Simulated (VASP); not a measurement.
CoO:

```xyz
2
Lattice="2.6162 0.0000 0.0000 0.0000 2.6162 0.0000 0.0000 0.0000 2.6162" Properties=species:S:1:pos:R:3 pbc="T T T"
Co    0.0000    0.0000    0.0000
O     1.3081    1.3081    1.3081
```

```yaml
Program: VASP 6.6.1
Task: relaxation of cell and atoms
Functional: PBE
Potentials_or_basis: VASP PAW PBE potentials, release 64 (Co, O)
Cutoff: 600 eV
k_mesh: 16 × 16 × 16
Occupations: gaussian, width 0.1 eV
Spin: no spin polarisation
```

At the start: pressure -14.4 GPa; volume 8.95 Å³/atom.

Task: Where does the relaxation end?

Result: Over 3 steps the energy falls by 30.5 meV/atom and the volume is 8.32 Å³/atom (-7.0 %); space group Pm-3m (No. 221, to 0.1 Å) before and after.

Step by step:
```csv
step,energy change (eV),largest force (eV/Å),pressure (GPa),volume (Å³)
1,0.0000,0.0000,-14.37,17.91
2,-0.0342,0.0000,12.07,15.90
3,-0.0609,0.0000,0.03,16.65
```

Final structure:
```xyz
2
Lattice="2.5535 0.0000 0.0000 0.0000 2.5535 0.0000 0.0000 0.0000 2.5535" Properties=species:S:1:pos:R:3 pbc="T T T"
Co    0.0000    0.0000    0.0000
O     1.2767    1.2767    1.2767
```

Caveat: an odd number of electrons without spin polarisation forces a metal; a magnetic or distorted state may lie lower; the run has no spin polarisation.

The PBE cell relaxation behind this (2 atoms in its input) took 54 s (wall time) on one MPI rank of AMD EPYC 9R45 (Zen 5). Launch command: `mpirun -np 1 vasp_std > vasp.out`. The host was shared, so the time is rough.
